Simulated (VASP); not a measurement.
A run of VASP 6.6.1 is set up as follows.

INCAR

```
SYSTEM = NbAs
PREC     = Accurate       ! precision mode
ENCUT    = 500            ! plane-wave cutoff, eV
EDIFF    = 1E-6           ! SCF threshold, eV
ISMEAR   = 0              ! smearing method
SIGMA    = 0.1            ! smearing width, eV
LREAL    = .FALSE.        ! projectors in reciprocal space
LASPH    = .TRUE.         ! aspherical terms in the spheres
NELM     = 120            ! most SCF steps
ALGO     = Normal         ! electronic algorithm
ISIF     = 2              ! what is computed and relaxed
LWAVE    = .FALSE.        ! write WAVECAR
LCHARG   = .TRUE.         ! write CHGCAR
GGA      = PE             ! functional
LELF     = .TRUE.         ! ELF
LVHAR    = .TRUE.       
NBANDS   = 46             ! bands
GGA_COMPAT= .FALSE.
```

Contents of KPOINTS:

```
regular mesh
0
G
  10 10 4
  0 0 0
```

Contents of POSCAR:

```
NbAs
1.0
    3.4734820513      0.0000000000      0.0000000000
    0.0000000000      3.4734820513      0.0000000000
    0.0000000000      0.0000000000     11.7491643384
Nb As
4 4
Direct
    0.5000000000      0.5000000000      0.9988964711
    0.5000000000      0.0000000000      0.2488964711
    0.0000000000      0.0000000000      0.4988964711
    0.0000000000      0.5000000000      0.7488964711
    0.0000000000      0.0000000000      0.9171035289
    0.0000000000      0.5000000000      0.1671035289
    0.5000000000      0.5000000000      0.4171035289
    0.5000000000      0.0000000000      0.6671035289
```

Potentials or basis: VASP PAW PBE potentials, release 64 (Nb_sv, As).

Command:

```sh
$ cat potpaw_PBE.64/Nb_sv/POTCAR potpaw_PBE.64/As/POTCAR > POTCAR
$ mpirun -np 1 vasp_std > vasp.out
```

**Question.** Estimate the band gap on the k mesh.

**Answer.** Zero (bands 36 and 37 overlap by 0.02 eV).

**Question.** Estimate the pressure.

**Answer.** 0.0 GPa.

Stress tensor (GPa, compression positive):
```
0.01 0.00 0.00
0.00 0.01 0.00
0.00 0.00 0.09
```

The PBE single point behind this (8 atoms in its input) took 9.2 min on one MPI rank of virtual AMD Turin. The host was shared, so the time is rough.
